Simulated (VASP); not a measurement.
# Na (C2/m) in VASP: relaxation of cell and atoms with PBE

Aim: the relaxation of cell and atoms of Na with PBE.

All numbers are computed with VASP 6.6.1; they aren't measurements. Logs are shortened: lines on timing, memory, paths and dates and some standing lists are left out, and cuts for length are marked.

## (1) The cell of the first run

It takes space group C2/m (No. 12, monoclinic). The conventional cell has a = 4.603 Å, b = 6.714 Å, c = 4.059 Å, α = 90.00°, β = 124.25°, γ = 90.00°. Na (site symmetry 2/m) has 14 Na at 4.06 to 4.75 Å within 5.3 Å.

## (2) Relaxation of cell and atoms, PBE

Contents of INCAR:

```
SYSTEM = Na
  PREC = Accurate
  ENCUT = 600
  EDIFF = 1E-6
  ISMEAR = 0
  SIGMA = 0.1
  LREAL = .False.
  LASPH = .True.
  NELM = 80
  ALGO = Fast
  ISIF = 3
  LWAVE = .False.
  LCHARG = .False.
  GGA = PE
  IBRION = 2
  NSW = 80
  EDIFFG = -0.01
```

Contents of KPOINTS:

```
regular mesh
0
Gamma
  12 12 12
  0 0 0
```

Contents of POSCAR:

```
Na
1.0
    2.2988121549     -3.3570391985     -0.1100352332
    2.2988121549      3.3570391985     -0.1100352332
   -2.1215481693      0.0000000000      3.4601408096
Na
1
Direct
    0.0000000000      0.0000000000      0.5000000000
```

Potentials or basis: VASP PAW PBE potentials, release 64 (Na_pv).

Launch:

```sh
$ cat potpaw_PBE.64/Na_pv/POTCAR > POTCAR
$ mpirun -np 1 vasp_std > vasp.out
```

OUTCAR:

```text
SYSTEM = Na
   PREC = Accurate
   ENCUT = 600
   EDIFF = 1E-6
   ISMEAR = 0
   LREAL = .False.
   LASPH = .True.
   NELM = 80
   ISIF = 3
   GGA = PE
   IBRION = 2
   NSW = 80
   EDIFFG = -0.01

 ion  position               nearest neighbor table
   1  0.000  0.000  0.500-

  LATTYP: Found a base centered monoclinic cell.
 ALAT       =     4.6028882568
 B/A-ratio  =     1.4586663900
 C/A-ratio  =     0.8817856959
 COS(beta)  =    -0.5628703049

  Lattice vectors:

 A1 = (   2.2988121549,  -3.3570391985,  -0.1100352332)
 A2 = (   2.2988121549,   3.3570391985,  -0.1100352332)
 A3 = (  -2.1215481693,   0.0000000000,   3.4601408096)

Analysis of symmetry for initial positions (statically):
=====================================================================
 Subroutine PRICEL returns:
 Original cell was already a primitive cell.

 Routine SETGRP: Setting up the symmetry group for a
 base centered monoclinic supercell.

 Subroutine GETGRP returns: Found  4 space group operations
 (whereof  4 operations were pure point group operations)
 out of a pool of  4 trial point group operations.

The static configuration has the point symmetry C_2h.

Analysis of symmetry for dynamics (positions and initial velocities):
=====================================================================
 Subroutine PRICEL returns:
 Original cell was already a primitive cell.

 Routine SETGRP: Setting up the symmetry group for a
 base centered monoclinic supercell.

 Subroutine GETGRP returns: Found  4 space group operations
 (whereof  4 operations were pure point group operations)
 out of a pool of  4 trial point group operations.

The dynamic configuration has the point symmetry C_2h.

 Subroutine INISYM returns: Found  4 space group operations
 (whereof  4 operations are pure point group operations),
 and found     1 'primitive' translations

----------------------------------------------------------------------------------------

                                     Primitive cell

  volume of cell :      51.8378

  direct lattice vectors                    reciprocal lattice vectors
     2.298812155 -3.357039198 -0.110035233     0.224080072 -0.148940769  0.137392289
     2.298812155  3.357039198 -0.110035233     0.224080072  0.148940769  0.137392289
    -2.121548169  0.000000000  3.460140810     0.014251849  0.000000000  0.297743948

  length of vectors
     4.070179020  4.070179020  4.058761025     0.302112350  0.302112350  0.298084843

  position of ions in fractional coordinates (direct lattice)
     0.000000000  0.000000000  0.500000000

  ion indices of the primitive-cell ions
   primitive index   ion index
                 1           1

----------------------------------------------------------------------------------------

 KPOINTS: regular mesh

Automatic generation of k-mesh.
 Grid dimensions read from file:
 generate k-points for:   12   12   12

 Generating k-lattice:

  Cartesian coordinates                     Fractional coordinates (reciprocal lattice)
     0.018673339 -0.012411731  0.011449357     0.083333333 -0.000000000  0.000000000
     0.018673339  0.012411731  0.011449357    -0.000000000  0.083333333  0.000000000
     0.001187654  0.000000000  0.024811996     0.000000000  0.000000000  0.083333333

  Length of vectors
     0.025176029  0.025176029  0.024840404

  Shift w.r.t. Gamma in fractional coordinates (k-lattice)
     0.000000000  0.000000000  0.000000000

 Subroutine IBZKPT returns following result:
 ===========================================

 Found    476 irreducible k-points:

 Following reciprocal coordinates:
            Coordinates               Weight
  0.000000  0.000000  0.000000      1.000000
  0.083333 -0.000000  0.000000      4.000000
  0.166667 -0.000000 -0.000000      4.000000
  0.250000 -0.000000 -0.000000      4.000000
  0.333333 -0.000000  0.000000      4.000000
  0.416667 -0.000000  0.000000      4.000000
[... 16 lines left out ...]
  0.500000  0.166667 -0.000000      4.000000
 -0.416667  0.166667 -0.000000      4.000000
 [... further k-points ...]
   k-points           NKPTS =    476   k-points in BZ     NKDIM =    476   number of bands    NBANDS=      7
   number of dos      NEDOS =    301   number of ions     NIONS =      1
   total plane-waves  NPLWV =  41472
   dimension x,y,z NGX =    36 NGY =   36 NGZ =   32
   dimension x,y,z NGXF=    72 NGYF=   72 NGZF=   64
   ions per type =               1
   NGX,Y,Z   is equivalent  to a cutoff of  14.70, 14.70, 13.11 a.u.
   NGXF,Y,Z  is equivalent  to a cutoff of  29.41, 29.41, 26.21 a.u.
 SYSTEM =  Na
   PREC   = accura    normal or accurate (medium, high low for compatibility)
   ISTART =      0    job   : 0-new  1-cont  2-samecut
   ICHARG =      2    charge: 1-file 2-atom 10-const
   ISPIN  =      1    spin polarized calculation?
   LNONCOLLINEAR =      F non collinear calculations
   LSORBIT =      F    spin-orbit coupling
   LASPH  =      T    aspherical Exc in radial PAW
   ENCUT  =  600.0 eV  44.10 Ry    6.64 a.u.   8.13  8.13  8.11*2*pi/ulx,y,z
   NELM   =     80;   NELMIN=  2; NELMDL= -5     # of ELM steps
   EDIFF  = 0.1E-05   stopping-criterion for ELM
   LREAL  =      F    real-space projection
   EDIFFG = -.1E-01   stopping-criterion for IOM
   NSW    =     80    number of steps for IOM
   IBRION =      2    ionic relax: 0-MD 1-quasi-New 2-CG
   NFREE  =      1    steps in history (QN), initial steepest desc. (CG)
   ISIF   =      3    stress and relaxation
   ISYM   =      2    0-nonsym 1-usesym 2-fastsym
   POTIM  = 0.5000    time-step for ionic-motion
   TEBEG  =    0.0;   TEEND  =   0.0 temperature during run
   PSTRESS=    0.0 pullay stress
   NELECT =       7.0000    total number of electrons
   NUPDOWN=      -1.0000    fix difference up-down
   EMIN   =  10.00;   EMAX   =-10.00  energy-range for DOS
   EFERMI =   0.00;   METHOD = LEGACY
   ISMEAR =     0;   SIGMA  =   0.10  broadening in eV -4-tet -1-fermi 0-gaus
   EFERMI_NEDOS =   21; number of points for ismear=-14 and -15
   IALGO  =     68    algorithm
   IMIX   =      4    mixing-type and parameters
     AMIX     =   0.40;   BMIX     =  1.00
     AMIX_MAG =   1.60;   BMIX_MAG =  1.00
  volume/ion in A,a.u.               =      51.84       349.82
  Fermi-wavevector in a.u.,A,eV,Ry     =   0.839895  1.587172  9.597880  0.705424
  Thomas-Fermi vector in A             =   1.954189
   LORBIT       =      0    0 simple, 1 ext, 2 COOP (PROOUT), +10 PAW based schemes
   GGA     = PE    functional components
   LHFCALC =     F    Hartree Fock is set to
   AEXX    =    0.0000 exact exchange contribution
   IVDW    =     0    specifies the selected vdW correction
   LEPSILON=     F    determine dielectric tensor
   LRPA    =     F    only Hartree local field effects (RPA)
 conjugate gradient relaxation of ions
 non-spin polarized calculation
 RMM-DIIS sequential band-by-band and
 Gauss-broadening in eV      SIGMA  =   0.10
  energy-cutoff  :      600.00
  volume of cell :       51.84
 maximum number of plane-waves:      1752
 NGX is ok and might be reduce to    36
   NGX = 17   NGY = 17   NGZ = 17

--------------------------------------- Ionic step        1  -------------------------------------------

 number of electron       7.0000002 magnetization

 Free energy of the ion-electron system (eV)
  ---------------------------------------------------
  ext. energy  EPLUGINS =         0.00000000
  ---------------------------------------------------
  free energy    TOTEN  =        -1.22616879 eV

  energy without entropy =       -1.22244244  energy(sigma->0) =       -1.22430562

------------------------ aborting loop because EDIFF is reached ----------------------------------------

  FORCE on cell =-STRESS in cart. coord.  units (eV):
  Direction    XX          YY          ZZ          XY          YZ          ZX
  --------------------------------------------------------------------------------------
  -------------------------------------------------------------------------------------
  Total       -0.4675541     -0.4462463     -0.4445675      0.0000000      0.0000000     -0.0020801
  in kB      -14.4509206    -13.7923495    -13.7404609      0.0000000      0.0000000     -0.0642915
  external PRESSURE =     -13.9945770 kB  Pullay stress =       0.0000000 kB
[... 20 lines left out ...]
  energy  without entropy=       -1.2224424446  energy(sigma->0) =       -1.22430562

--------------------------------------- Ionic step        2  -------------------------------------------

 number of electron       6.9999999 magnetization

 E-fermi :  -0.3703     XC(G=0):  -5.8437

 val. band max:       -0.3711839442   @ k =   0.3333   0.0833   0.5000
 cond. band min:      -0.3597207788   @ k =   0.2500   0.2500  -0.0000
 fundamental gap:      0.0114631654
 Fermi energy:        -0.3702992743

 k-point     1 :       0.0000    0.0000    0.0000
  band No.  band energies     occupation
      1     -25.4913      2.00000
      2     -25.4912      2.00000
      3     -25.4912      2.00000
      4      -3.0955      2.00000
      5       9.4893      0.00000
      6       9.8951      0.00000
      7       9.8968      0.00000
[... 293 lines left out ...]
  FREE ENERGIE OF THE ION-ELECTRON SYSTEM (eV)
  ---------------------------------------------------
  free  energy   TOTEN  =        -1.3081300837 eV

  energy  without entropy=       -1.3050254363  energy(sigma->0) =       -1.30657776

[... ionic steps 4 to 8 ...]

--------------------------------------- Ionic step        9  -------------------------------------------

 number of electron       6.9999999 magnetization

------------------------ aborting loop because EDIFF is reached ----------------------------------------

  FORCE on cell =-STRESS in cart. coord.  units (eV):
  Direction    XX          YY          ZZ          XY          YZ          ZX
  --------------------------------------------------------------------------------------
  -------------------------------------------------------------------------------------
  Total       -0.0201290     -0.0027129     -0.0042641      0.0000000      0.0000000      0.0031250
  in kB       -0.8674179     -0.1169049     -0.1837528      0.0000000      0.0000000      0.1346665
  external PRESSURE =      -0.3893586 kB  Pullay stress =       0.0000000 kB
[... 55 lines left out ...]
  energy  without entropy=       -1.3100876048  energy(sigma->0) =       -1.31113628

--------------------------------------- Ionic step       11  -------------------------------------------

 number of electron       6.9999999 magnetization

 Free energy of the ion-electron system (eV)
  ---------------------------------------------------
  ext. energy  EPLUGINS =         0.00000000
  ---------------------------------------------------
  free energy    TOTEN  =        -1.31219674 eV

  energy without entropy =       -1.30983304  energy(sigma->0) =       -1.31101489

 E-fermi :   0.3011     XC(G=0):  -6.4961

 val. band max:        0.2435224188   @ k =   0.1667   0.0000   0.3333
 cond. band min:       0.3039097675   @ k =   0.3333   0.0833   0.5000
 fundamental gap:      0.0603873486
 Fermi energy:         0.3010706066

 k-point     1 :       0.0000    0.0000    0.0000
  band No.  band energies     occupation
      1     -24.5831      2.00000
      2     -24.5822      2.00000
      3     -24.5822      2.00000
      4      -2.9504      2.00000
      5      11.2611      0.00000
      6      12.4363      0.00000
      7      12.5005      0.00000
[... 258 lines left out ...]
  FREE ENERGIE OF THE ION-ELECTRON SYSTEM (eV)
  ---------------------------------------------------
  free  energy   TOTEN  =        -1.3121967443 eV

  energy  without entropy=       -1.3098330425  energy(sigma->0) =       -1.31101489

 reached required accuracy - stopping structural energy minimisation
```

Wall time 33 min (1 thread of Oxide Virtual Turin-like, shared host); peak memory 0.33 GiB.

Results:

```
Free energy                           : -1.3122 eV
Relaxed volume                        : 37.15 Å³/atom
Relaxed cell                          : a = 3.644 Å, b = 3.644 Å, c = 3.658 Å, α = 107.52°, β = 107.52°, γ = 113.68°
Space group after relaxing (to 0.1 Å) : I4/mmm (No. 139)
Energy gained by relaxing             : 86.0 meV/atom
Ionic steps                           : 11
Pressure after relaxing               : 0.0 GPa
Band gap on the k mesh                : zero (an odd number of electrons rules out a gap without spin polarisation)
```

Step by step:
| step | energy change (eV) | largest force (eV/Å) | pressure (GPa) | volume (Å³) |
| --- | --- | --- | --- | --- |
| 1 | 0.0000 | 0.0000 | -1.40 | 51.84 |
| 2 | -0.0281 | 0.0000 | -1.22 | 48.51 |
| 3 | -0.0820 | 0.0000 | -0.54 | 39.40 |
| 4 | 0.0976 | 0.0000 | 6.60 | 24.75 |
| 5 | -0.0854 | 0.0000 | -0.07 | 37.46 |
| 6 | -0.0855 | 0.0000 | 0.03 | 37.20 |
| 7 | -0.0855 | 0.0000 | -0.04 | 37.20 |
| 8 | -0.0857 | 0.0000 | -0.07 | 37.20 |
| 9 | -0.0859 | 0.0000 | -0.04 | 37.18 |
| 10 | -0.0860 | 0.0000 | -0.04 | 37.13 |
| 11 | -0.0860 | 0.0000 | 0.00 | 37.15 |

Final structure:
```
Na
1.0
     1.99059   -3.05098   -0.10659
     1.99059    3.05098   -0.10659
    -1.84637    0.00000    3.15748
Na
1
Direct
  0.00000 0.00000 0.50000
```

Levels at points of the mesh, in eV from the Fermi level:
```
           k point  band 1  band 2  band 3  band 4  band 5  band 6  band 7
(0.00, 0.00, 0.00)  -24.88  -24.88  -24.88   -3.25   10.96   12.14   12.20
(0.50, 0.00, 0.00)  -24.92  -24.90  -24.88    0.91    1.39    7.89    8.81
(0.50, 0.50, 0.00)  -24.92  -24.89  -24.88    0.59    1.00    8.95    9.86
(0.00, 0.00, 0.50)  -24.92  -24.89  -24.88    0.59    0.99    8.96    9.91
(0.50, 0.00, 0.50)  -24.92  -24.90  -24.88    0.87    1.35    7.92    8.87
(0.50, 0.50, 0.50)  -24.91  -24.91  -24.91    4.21    4.47    4.47    4.76
```

Caveat: the volume moved by over 15 % at a fixed basis, so the end points are rough.

The gap in the log of VASP goes by the Fermi energy; the results here count the filled bands.